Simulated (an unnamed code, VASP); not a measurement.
# Cu: VASP beside the unnamed code

```
Cu
1.0
     1.23864   -4.03089    0.00000
     1.23864    4.03089    0.00000
     0.00000    0.00000    2.51421
Cu
2
Direct
  0.13404 0.86596 0.25000
  0.86596 0.13404 0.75000
```

Alike in both runs: functional PBE; k mesh 18 × 18 × 16; occupations gaussian, width 0.1 eV; no spin polarisation.

The unnamed code relaxed the structure, and its values are those at the end. VASP's run is a single point on that final structure, the one shown.

|  | VASP | unnamed code |
| --- | --- | --- |
| version | VASP 6.6.1 | unnamed code |
| potentials or method | VASP PAW PBE potentials, release 64 (Cu) | scalar-relativistic, plane waves, PAW |
| plane-wave cutoff (eV) | 520 | 520 |
| valence electrons in the cell | 22 | 38 |

```csv
,VASP,unnamed code,unnamed code less VASP
gap on the k mesh at the Fermi level (eV),none,none,-
pressure (GPa),1.4,0.0,-1.38
```

A gap of «none» marks a metal or a gap that the smearing closes. VASP's potentials hold 22 valence electrons a cell and the unnamed code's 38, so a difference there can come from the potentials and not from the codes.

Time and hardware:

|  | VASP | unnamed code |
| --- | --- | --- |
| wall time | not given | 95 s |
| run on | 1 core | 2 threads |
| processor | Intel Xeon 8259CL | Arm Neoverse V1 |
| launch command | `mpirun -np 1 vasp_std > vasp.out` | `dft run input.yaml --threads 2 --pin off --max-ram 4096MiB --backend cpu --events-out ev --progress --plain --runs-dir out` |

Each run was timed once on a host shared with other jobs, which can slow it. The unnamed code's time covers its whole relaxation, of 5 steps. The unnamed code was a development build. These times show the scale of the cost.
